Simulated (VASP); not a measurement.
Here is a VASP 6.6.1 calculation.

File INCAR:

```
PREC = Accurate
ENCUT = 600
EDIFF = 1E-6
ISMEAR = -1
SIGMA = 0.05
LREAL = Auto
LASPH = True
NELM = 120
ALGO = Normal
ISIF = 2
LWAVE = False
LCHARG = False
GGA = PS
ISYM = 0
NBANDS = 214
GGA_COMPAT = False
```

Contents of KPOINTS:

```
Automatic mesh
0
Gamma
  1 1 1
  0.25 0.25 0.25
```

File POSCAR:

```
Ca3Mg5O8
1.0
    8.9243209239      0.0000000000      0.0000000000
    0.0000000000      8.9243209239      0.0000000000
    0.0000000000      0.0000000000      8.9243209239
O Ca Mg
32 12 20
Direct
    0.2497500000      0.0005110000      0.9998080000
    0.2497490000      0.0004830000      0.4998070000
    0.2497470000      0.5004330000      0.9998100000
    0.2497510000      0.5004620000      0.4998110000
    0.7497500000      0.0004510000      0.9997960000
    0.7497530000      0.0004720000      0.4997960000
    0.7497480000      0.5006420000      0.9998090000
    0.7497590000      0.5004680000      0.4998090000
    0.0037420000      0.2501640000      0.9996950000
    0.0132000000      0.2493010000      0.4998300000
    0.0038100000      0.7507780000      0.9998580000
    0.0132000000      0.7516050000      0.4997370000
    0.4957700000      0.2501580000      0.9997950000
    0.4863010000      0.2493460000      0.4998430000
    0.4956620000      0.7507730000      0.9998630000
    0.4862900000      0.7516530000      0.4998100000
    0.9878910000      0.0004590000      0.2647050000
    0.9878590000      0.0004350000      0.7348700000
    0.9986780000      0.5003530000      0.2657850000
    0.9986390000      0.5006050000      0.7338040000
    0.5116380000      0.0005030000      0.2647420000
    0.5116100000      0.0005160000      0.7349030000
    0.5008570000      0.5004010000      0.2658120000
    0.5008160000      0.5005430000      0.7338280000
    0.2497400000      0.2491480000      0.2461770000
    0.2497540000      0.2491830000      0.7534160000
    0.2497410000      0.7517500000      0.2462080000
    0.2497450000      0.7517870000      0.7534170000
    0.7497800000      0.2380370000      0.2368200000
    0.7497250000      0.2380590000      0.7627640000
    0.7497730000      0.7628990000      0.2368650000
    0.7497130000      0.7629170000      0.7627680000
    0.9969920000      0.0004510000      0.9997910000
    0.9997240000      0.5004510000      0.9998140000
    0.5025090000      0.0004560000      0.9998240000
    0.4997760000      0.5004780000      0.9998060000
    0.7497580000      0.2476770000      0.4997960000
    0.7497330000      0.7532590000      0.4998210000
    0.2497570000      0.0004680000      0.2528510000
    0.2497460000      0.0004630000      0.7467650000
    0.2497450000      0.5004570000      0.2523220000
    0.2497500000      0.5004720000      0.7472960000
    0.7497650000      0.5004460000      0.2497650000
    0.7497340000      0.5004810000      0.7498530000
    0.0000660000      0.0004720000      0.4997890000
    0.0068520000      0.5004860000      0.4997960000
    0.4994260000      0.0004650000      0.4998270000
    0.4926390000      0.5004300000      0.4998150000
    0.2497420000      0.2499460000      0.9997940000
    0.2497450000      0.2498000000      0.4998350000
    0.2497540000      0.7509750000      0.9998200000
    0.2497530000      0.7511310000      0.4997930000
    0.7497480000      0.2428000000      0.9997930000
    0.7497570000      0.7580020000      0.9998210000
    0.7497750000      0.0004560000      0.2512760000
    0.7497250000      0.0004540000      0.7483540000
    0.0010520000      0.2468570000      0.2537020000
    0.0010340000      0.2467790000      0.7459610000
    0.0010490000      0.7541350000      0.2536760000
    0.0010600000      0.7540480000      0.7459260000
    0.4984490000      0.2468590000      0.2536670000
    0.4984590000      0.2468010000      0.7459430000
    0.4984550000      0.7541210000      0.2536780000
    0.4984490000      0.7540800000      0.7459230000
```

Potentials or basis: VASP PAW PBE potentials, release 64 (O, Ca_sv, Mg).

Command:

```bash
$ cat potpaw_PBE.64/O/POTCAR potpaw_PBE.64/Ca_sv/POTCAR potpaw_PBE.64/Mg/POTCAR > POTCAR
$ mpirun -np 1 vasp_std > vasp.out
```

(1) Predict the band gap on the k mesh.

(2) What does it give for the largest force?

Answers

(1) 4.80 eV.

(2) 0.059 eV/Å.

Caveat: the PAW data sets were made with another functional, which shifts forces and pressure a little; a shifted mesh leaves out Γ, where band edges can lie.

A run of the PBEsol single point behind this (64 atoms in its input) needed 30 min of wall time on one MPI rank of Intel Xeon Platinum 8375C (Ice Lake). The host was shared with other jobs, which can slow a run.
